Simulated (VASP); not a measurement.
Wanted: the native input for a VASP 6.6.1 run.

```yaml
Task: single point
Functional: PBE
Dispersion: D3(BJ)
Potentials_or_basis: VASP PAW PBE potentials, release 64 (C)
Cutoff: 520 eV
k_mesh: 15 × 15 × 1
Occupations: gaussian, width 0.1 eV
Spin: no spin polarisation
Dipole_correction: yes
Further_INCAR_settings: ALGO = Normal; EDIFF = 1e-06; NBANDS = 16; NELMDL = -8
```

The structure of C lies in POSCAR:

```
C
1.0
    2.4657005876      0.0000000000      0.0000000000
   -1.2328502938      2.1353593470      0.0000000000
    0.0000000000      0.0000000000     17.5000000000
C
4
Direct
    0.3333333333      0.6666666667      0.2571428571
    0.6666666667      0.3333333333      0.2571428571
    0.3333333333      0.6666666667      0.4405714286
    0.0000000000      1.0000000000      0.4405714286
```

These files were run (other wordings do the same):

INCAR

```
SYSTEM = C
PREC = Accurate
ENCUT = 520
EDIFF = 1E-6
ISMEAR = 0
SIGMA = 0.1
LREAL = .FALSE.
LASPH = .TRUE.
NELM = 120
ALGO = Normal
ISIF = 2
LWAVE = .FALSE.
LCHARG = .FALSE.
LDIPOL = .TRUE.
IDIPOL = 3
DIPOL = 0.5 0.5 0.349
GGA = PE
IVDW = 12
NBANDS = 16
GGA_COMPAT = .FALSE.
NELMDL = -8
```

KPOINTS

```
Automatic mesh
0
G
  15 15 1
  0 0 0
```

Potentials or basis: VASP PAW PBE potentials, release 64 (C).

Command:

```bash
$ cat potpaw_PBE.64/C/POTCAR > POTCAR
$ mpirun -np 1 vasp_std > vasp.out
```

Results of the run:

- Largest force: 0.057 eV/Å
- Band gap on the k mesh: zero (filled and empty bands touch)
- Dispersion energy per atom: -0.124 eV

It took 60 s on 1 thread of Intel Xeon 8481C (shared host), peak memory 0.21 GiB.
